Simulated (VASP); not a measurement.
# Ca31NbO32 (a cell with a defect) in VASP: further runs

Ca31NbO32 (a cell with a defect) is run at these levels: PBEsol; tasks: single point.

Program: VASP 6.6.1. These are calculated values, not measurements. Logs are shortened: lines on timing, memory, paths and dates and some standing lists are left out, and cuts for length are marked.

### Step 1. The cell of the first run

The cell holds a defect, 64 atoms: a = 9.535 Å, b = 9.535 Å, c = 9.535 Å, α = 90.00°, β = 90.00°, γ = 90.00°.

### Step 2. Single point, PBEsol, collinear spin

INCAR

```
  PREC = Accurate
  ENCUT = 520
  EDIFF = 1E-6
  ISMEAR = -1
  SIGMA = 0.05
  LREAL = Auto
  LASPH = True
  NELM = 200
  ALGO = Normal
  ISIF = 2
  LWAVE = False
  LCHARG = False
  ISPIN = 2
  MAGMOM = 0 0 0 0.286 0 0 0 0.286 0 0 0 0 0 0.286 0 0.286 0 0 0 0 0 0 0.286 0.286 0 0 0 0 0 0 0 0 0 0 0 0 0 0 0 0 0 0 0 0 0 0 0 0 0 0 0 0 0 0 0 0 0 0 0 0 0 0 0 0.286
  LORBIT = 11
  LMAXMIX = 4
  GGA = PS
  NBANDS = 300
  NELECT = 514.0
  ISYM = -1
  GGA_COMPAT = False
  KPAR = 1
```

KPOINTS

```
explicit points
1
Reciprocal
  0.25000000   0.25000000   0.25000000 1
```

POSCAR

```
Ca31NbO32
1.0
    9.5352000000      0.0000000000      0.0000000000
    0.0000000000      9.5352000000      0.0000000000
    0.0000000000      0.0000000000      9.5352000000
O Ca Nb
32 31 1
Direct
    0.2506990000      0.0000630000      0.0001940000
    0.2537470000      0.0001050000      0.5001610000
    0.2516570000      0.5000890000      0.0000830000
    0.2735650000      0.5000720000      0.5000470000
    0.7494300000      0.0000680000      0.0002020000
    0.7464710000      0.0000590000      0.5001820000
    0.7484580000      0.5000330000      0.0001700000
    0.7276190000      0.5001030000      0.5002690000
    0.0000550000      0.2507180000      0.0001500000
    0.0001690000      0.2537500000      0.5001580000
    0.0000730000      0.7494190000      0.0001740000
    0.0001550000      0.7464540000      0.5001620000
    0.5000330000      0.2516890000      0.0000610000
    0.5002200000      0.2731340000      0.4999470000
    0.5000780000      0.7484360000      0.0001980000
    0.5002760000      0.7271710000      0.5003350000
    0.0001030000      0.0000630000      0.2516830000
    0.0001340000      0.0000580000      0.7487060000
    0.0001240000      0.5000610000      0.2537910000
    0.0001460000      0.5000880000      0.7464840000
    0.5000870000      0.0000200000      0.2538080000
    0.5001100000      0.0001090000      0.7465310000
    0.4999690000      0.4999320000      0.2598050000
    0.5001820000      0.5002090000      0.7402870000
    0.2507120000      0.2507050000      0.2515500000
    0.2507190000      0.2506500000      0.7487720000
    0.2506590000      0.7494870000      0.2515460000
    0.2506640000      0.7494950000      0.7487310000
    0.7495240000      0.2506540000      0.2515920000
    0.7495230000      0.2506420000      0.7488030000
    0.7494730000      0.7494780000      0.2515400000
    0.7494820000      0.7495070000      0.7488290000
    0.0001020000      0.0000790000      0.0000790000
    0.0001330000      0.0000520000      0.5001460000
    0.0001060000      0.5000440000      0.0001510000
    0.9991730000      0.5000920000      0.5000740000
    0.5000800000      0.0000440000      0.0001060000
    0.5000420000      0.9999270000      0.5000840000
    0.5000120000      0.5000990000      0.0001940000
    0.2501200000      0.2500730000      0.0000960000
    0.2491300000      0.2491840000      0.5001240000
    0.2501590000      0.7500040000      0.0001450000
    0.2490480000      0.7508760000      0.5001230000
    0.7501040000      0.2500890000      0.0001200000
    0.7509650000      0.2489740000      0.5000970000
    0.7500470000      0.7500310000      0.0001600000
    0.7510880000      0.7511200000      0.5001560000
    0.2502930000      0.0000250000      0.2491480000
    0.2502620000      0.0000960000      0.7511120000
    0.2520520000      0.5000380000      0.2500260000
    0.2521330000      0.5000720000      0.7502290000
    0.7499010000      0.0000580000      0.2490830000
    0.7499740000      0.0000720000      0.7511980000
    0.7479460000      0.5000610000      0.2499400000
    0.7479560000      0.5000640000      0.7503850000
    0.0000480000      0.2502340000      0.2490940000
    0.0000980000      0.2502190000      0.7511590000
    0.0000880000      0.7498400000      0.2491400000
    0.0000970000      0.7499330000      0.7511780000
    0.5000690000      0.2520340000      0.2499980000
    0.5000680000      0.2522000000      0.7502540000
    0.5000710000      0.7479740000      0.2499770000
    0.5000970000      0.7479950000      0.7503980000
    0.5001760000      0.5000320000      0.5001720000
```

Potentials or basis: VASP PAW PBE potentials, release 64 (O, Ca_sv, Nb_sv).

Launch:

```sh
$ cat potpaw_PBE.64/O/POTCAR potpaw_PBE.64/Ca_sv/POTCAR potpaw_PBE.64/Nb_sv/POTCAR > POTCAR
$ mpirun -np 4 vasp_std > vasp.out
```

OUTCAR:

```text
PREC = Accurate
   ENCUT = 520
   EDIFF = 1E-6
   ISMEAR = -1
   LREAL = Auto
   LASPH = True
   NELM = 200
   ISIF = 2
   ISPIN = 2
   LORBIT = 11
   GGA = PS
   NELECT = 514.0
   ISYM = -1

 ion  position               nearest neighbor table
   1  0.251  0.000  0.000-  48 2.37  49 2.38  37 2.38  40 2.38  42 2.38  33 2.39
   2  0.254  0.000  0.500-  38 2.35  41 2.38  43 2.38  49 2.39  48 2.39  34 2.42
   3  0.252  0.500  0.000-  39 2.37  51 2.38  42 2.38  50 2.38  40 2.38  35 2.40
   4  0.274  0.500  0.500-  64 2.16  50 2.39  51 2.39  43 2.40  41 2.40
   5  0.749  0.000  0.000-  52 2.37  53 2.37  37 2.38  44 2.38  46 2.38  33 2.39
   6  0.746  0.000  0.500-  38 2.35  45 2.37  47 2.37  53 2.39  52 2.39  34 2.42
   7  0.748  0.500  0.000-  39 2.37  54 2.38  55 2.38  44 2.38  46 2.38  35 2.40
   8  0.728  0.500  0.500-  64 2.17  55 2.39  54 2.39  47 2.40  45 2.40
   9  0.000  0.251  0.000-  56 2.37  57 2.37  35 2.38  44 2.38  40 2.38  33 2.39
  10  0.000  0.254  0.500-  36 2.35  41 2.37  45 2.38  57 2.39  56 2.39  34 2.42
  11  0.000  0.749  0.000-  58 2.37  59 2.37  35 2.38  46 2.38  42 2.38  33 2.39
  12  0.000  0.746  0.500-  36 2.35  43 2.37  47 2.38  59 2.39  58 2.39  34 2.42
  13  0.500  0.252  0.000-  39 2.37  61 2.38  40 2.38  60 2.38  44 2.38  37 2.40
  14  0.500  0.273  0.500-  64 2.16  60 2.39  61 2.40  45 2.40  41 2.41
  15  0.500  0.748  0.000-  39 2.37  62 2.38  63 2.38  42 2.38  46 2.38  37 2.40
  16  0.500  0.727  0.500-  64 2.17  63 2.39  62 2.40  47 2.40  43 2.41
  17  0.000  0.000  0.252-  34 2.37  56 2.39  48 2.39  52 2.39  58 2.39  33 2.40
  18  0.000  0.000  0.749-  34 2.37  59 2.39  49 2.39  53 2.39  57 2.39  33 2.40
  19  0.000  0.500  0.254-  36 2.35  58 2.38  56 2.38  50 2.40  54 2.40  35 2.42
  20  0.000  0.500  0.746-  36 2.35  59 2.38  57 2.38  51 2.40  55 2.40  35 2.42
  21  0.500  0.000  0.254-  38 2.35  48 2.38  52 2.38  60 2.40  62 2.40  37 2.42
  22  0.500  0.000  0.747-  38 2.35  49 2.38  53 2.38  61 2.40  63 2.40  37 2.42
[... 11 lines left out ...]
  34  0.000  0.000  0.500-  17 2.37  18 2.37  12 2.42   2 2.42   6 2.42  10 2.42
  35  0.000  0.500  0.000-   9 2.38  11 2.38   3 2.40   7 2.40  19 2.42  20 2.42
  36  0.999  0.500  0.500-  19 2.35  10 2.35  12 2.35  20 2.35
  37  0.500  0.000  0.000-   5 2.38   1 2.38  15 2.40  13 2.40  22 2.42  21 2.42
  38  0.500  1.000  0.500-  21 2.35   2 2.35   6 2.35  22 2.35
  39  0.500  0.500  0.000-  15 2.37   3 2.37  13 2.37   7 2.37  23 2.48  24 2.48
  40  0.250  0.250  0.000-  13 2.38   1 2.38   3 2.38   9 2.38  26 2.40  25 2.40
  41  0.249  0.249  0.500-  25 2.37  26 2.37  10 2.37   2 2.38   4 2.40  14 2.41
  42  0.250  0.750  0.000-   3 2.38  15 2.38   1 2.38  11 2.38  27 2.40  28 2.40
  43  0.249  0.751  0.500-  27 2.37  28 2.37  12 2.37   2 2.38   4 2.40  16 2.41
  44  0.750  0.250  0.000-   7 2.38   9 2.38   5 2.38  13 2.38  30 2.40  29 2.40
[... 18 lines left out ...]
  63  0.500  0.748  0.750-  24 2.36  32 2.38  28 2.38  15 2.38  16 2.39  22 2.40
  64  0.500  0.500  0.500-   4 2.16  14 2.16  16 2.17   8 2.17  24 2.29  23 2.29

IMPORTANT INFORMATION: All symmetrisations will be switched off!
NOSYMM: (Re-)initialisation of all symmetry stuff for point group C_1.

----------------------------------------------------------------------------------------

                                     Primitive cell

  volume of cell :     866.9408

  direct lattice vectors                    reciprocal lattice vectors
     9.535200000  0.000000000  0.000000000     0.104874570  0.000000000  0.000000000
     0.000000000  9.535200000  0.000000000     0.000000000  0.104874570  0.000000000
     0.000000000  0.000000000  9.535200000     0.000000000  0.000000000  0.104874570

  length of vectors
     9.535200000  9.535200000  9.535200000     0.104874570  0.104874570  0.104874570

  position of ions in fractional coordinates (direct lattice)
     0.250699000  0.000063000  0.000194000
     0.253747000  0.000105000  0.500161000
     0.251657000  0.500089000  0.000083000
     0.273565000  0.500072000  0.500047000
[... 49 lines left out ...]
  ---------------------------------------------------
  free energy    TOTEN  =      -439.77983952 eV

  energy without entropy =     -439.74855073  energy(sigma->0) =     -439.76419513

 E-fermi :   5.5271     XC(G=0): -10.8742

 val. band max:        5.3697395341   @ k =   0.2500   0.2500   0.2500
 cond. band min:       5.6478903602   @ k =   0.2500   0.2500   0.2500
 fundamental gap:      0.2781508261
 Fermi energy:         5.5270757342

 spin component 1

 k-point     1 :       0.2500    0.2500    0.2500
  band No.  band energies     occupation
      1     -50.9955      1.00000
      2     -35.1355      1.00000
      3     -35.1338      1.00000
      4     -34.8755      1.00000
      5     -34.8205      1.00000
      6     -34.8024      1.00000
[... 261 lines left out ...]
    268       7.8578      0.00000
    269       7.8892      0.00000
 Fermi energy:         5.5270757342

 spin component 2

 k-point     1 :       0.2500    0.2500    0.2500
  band No.  band energies     occupation
      1     -50.2000      1.00000
      2     -35.1284      1.00000
      3     -35.1267      1.00000
      4     -34.8656      1.00000
      5     -34.8181      1.00000
      6     -34.7986      1.00000
[... 261 lines left out ...]
    268       7.8914      0.00000
    269       7.9154      0.00000
 [bands above 269 left out]

------------------------ aborting loop because EDIFF is reached ----------------------------------------

  FORCE on cell =-STRESS in cart. coord.  units (eV):
  Direction    XX          YY          ZZ          XY          YZ          ZX
  --------------------------------------------------------------------------------------
  -------------------------------------------------------------------------------------
  Total       -9.2090526     -9.2100229     -8.4433369     -0.2366882     -0.0910465     -0.0882258
  in kB      -17.0190815    -17.0208747    -15.6039762     -0.4374191     -0.1682614     -0.1630484
  external PRESSURE =     -16.5479775 kB  Pullay stress =       0.0000000 kB

 VOLUME and BASIS-vectors are now :
 -----------------------------------------------------------------------------
  energy-cutoff  :      520.00
  volume of cell :      866.94
      direct lattice vectors                 reciprocal lattice vectors
     9.535200000  0.000000000  0.000000000     0.104874570  0.000000000  0.000000000
     0.000000000  9.535200000  0.000000000     0.000000000  0.104874570  0.000000000
     0.000000000  0.000000000  9.535200000     0.000000000  0.000000000  0.104874570

 POSITION                                       TOTAL-FORCE (eV/Angst)
 -----------------------------------------------------------------------------------
      2.39047      0.00060      0.00185         0.000495     -0.000796     -0.003527
      2.41953      0.00100      4.76914        -0.007702     -0.000092     -0.000594
      2.39960      4.76845      0.00079         0.004762     -0.001161      0.001351
      2.60850      4.76829      4.76805        -0.028977     -0.000896     -0.004657
      7.14596      0.00065      0.00193         0.002819     -0.000043     -0.003961
      7.11775      0.00056      4.76934         0.012672     -0.002105     -0.003141
[... 56 lines left out ...]
      4.76852      7.13228      7.15520        -0.001207      0.030663     -0.009893
      4.76928      4.76791      4.76924         0.008117      0.011994     -0.007966
 -----------------------------------------------------------------------------------
    total drift:                               -0.007230     -0.000687      0.006248

  FREE ENERGIE OF THE ION-ELECTRON SYSTEM (eV)
  ---------------------------------------------------
  free  energy   TOTEN  =      -439.7798395248 eV

  energy  without entropy=     -439.7485507274  energy(sigma->0) =     -439.76419513

 total charge

# of ion       s       p       d       tot
------------------------------------------
    1        1.546   3.438   0.000   4.984
    2        1.546   3.436   0.000   4.982
    3        1.546   3.436   0.000   4.982
    4        1.547   3.436   0.000   4.982
    5        1.546   3.439   0.000   4.985
    6        1.546   3.436   0.000   4.982
[... 56 lines left out ...]
   63        2.042   5.880   0.318   8.240
   64        2.137   6.023   2.271  10.432
--------------------------------------------------
tot        114.904 298.247  11.962 425.113

 magnetization (x)

# of ion       s       p       d       tot
------------------------------------------
    1       -0.000  -0.000   0.000  -0.000
    2       -0.000  -0.000   0.000  -0.000
    3        0.000   0.001   0.000   0.001
    4       -0.000   0.013   0.000   0.013
    5       -0.000  -0.000   0.000  -0.000
    6       -0.000  -0.000   0.000  -0.000
[... 56 lines left out ...]
   63        0.000  -0.000   0.011   0.011
   64        0.009   0.008   1.155   1.173
--------------------------------------------------
tot          0.011   0.102   1.310   1.422
```

It took 5.7 min on 4 MPI ranks of Intel Xeon Platinum 8488C (Sapphire Rapids), shared host; peak memory 0.47 GiB.

Results:

```yaml
Free_energy: -439.7798 eV
Largest_force: 0.079 eV/Å
Net_moment: 2.00 μB per cell
Site_moments: O -0.00, +0.00, +0.01, +0.02 (each value once); Ca +0.00, +0.01 (each value once); Nb +1.17 μB
Valence_electrons_inside_the_program's_atomic_spheres: O 4.98, 4.99 (each value once); Ca 8.23, 8.22, 8.24 (each value once); Nb 10.43
```

Forces on the atoms (eV/Å):
```
O    0.000 -0.001 -0.004
O   -0.008  0.000 -0.001
O    0.005 -0.001  0.001
O   -0.029 -0.001 -0.005
O    0.003  0.000 -0.004
O    0.013 -0.002 -0.003
O   -0.004  0.002  0.000
O    0.000 -0.002  0.000
O    0.002 -0.003 -0.002
O   -0.002 -0.009 -0.001
O    0.001  0.002 -0.002
O   -0.007  0.011 -0.001
O    0.003  0.002  0.003
O   -0.005 -0.018  0.003
O    0.000 -0.003  0.000
O   -0.007  0.007 -0.004
O   -0.001  0.000 -0.013
O   -0.002  0.001  0.006
O   -0.005  0.001 -0.006
O   -0.005 -0.001  0.012
O    0.001  0.000 -0.007
O   -0.001 -0.001  0.010
O    0.000  0.000  0.079
O    0.001 -0.002 -0.071
O    0.001 -0.001 -0.006
O    0.002  0.004  0.001
O    0.005 -0.006 -0.005
O    0.005 -0.004  0.005
O   -0.005  0.002 -0.009
O   -0.003  0.005  0.002
O   -0.002 -0.004 -0.005
O   -0.001 -0.004  0.003
Ca   0.002 -0.004  0.009
Ca   0.001  0.004 -0.002
Ca  -0.001  0.003 -0.003
Ca   0.018 -0.005  0.009
Ca   0.000  0.004  0.000
Ca   0.004 -0.002  0.009
Ca   0.002 -0.007  0.000
Ca  -0.004 -0.004  0.003
Ca   0.009  0.012  0.001
Ca  -0.012  0.008  0.000
Ca   0.022 -0.009  0.004
Ca  -0.002 -0.004  0.001
Ca  -0.006  0.017  0.005
Ca   0.009  0.006  0.002
Ca  -0.017 -0.012  0.000
Ca  -0.009  0.003  0.005
Ca   0.002 -0.003 -0.005
Ca  -0.020  0.000  0.000
Ca  -0.028  0.000 -0.002
Ca   0.006 -0.002  0.010
Ca  -0.004  0.001 -0.009
Ca   0.022  0.000  0.003
Ca   0.032 -0.001 -0.003
Ca   0.005 -0.006  0.011
Ca   0.001  0.004 -0.011
Ca   0.000  0.009  0.003
Ca   0.002 -0.002 -0.005
Ca   0.001 -0.018 -0.006
Ca   0.003 -0.030  0.001
Ca   0.003  0.021  0.007
Ca  -0.001  0.031 -0.010
Nb   0.008  0.012 -0.008
```

Caveat: the cell carries a net charge on a neutralising background, which shifts energy and pressure; the cell is charged against a uniform background, so pressure and absolute levels hang on convention; the PAW data sets were made with another functional, which shifts forces and pressure a little.

(Part 1 of 2 ends here.)
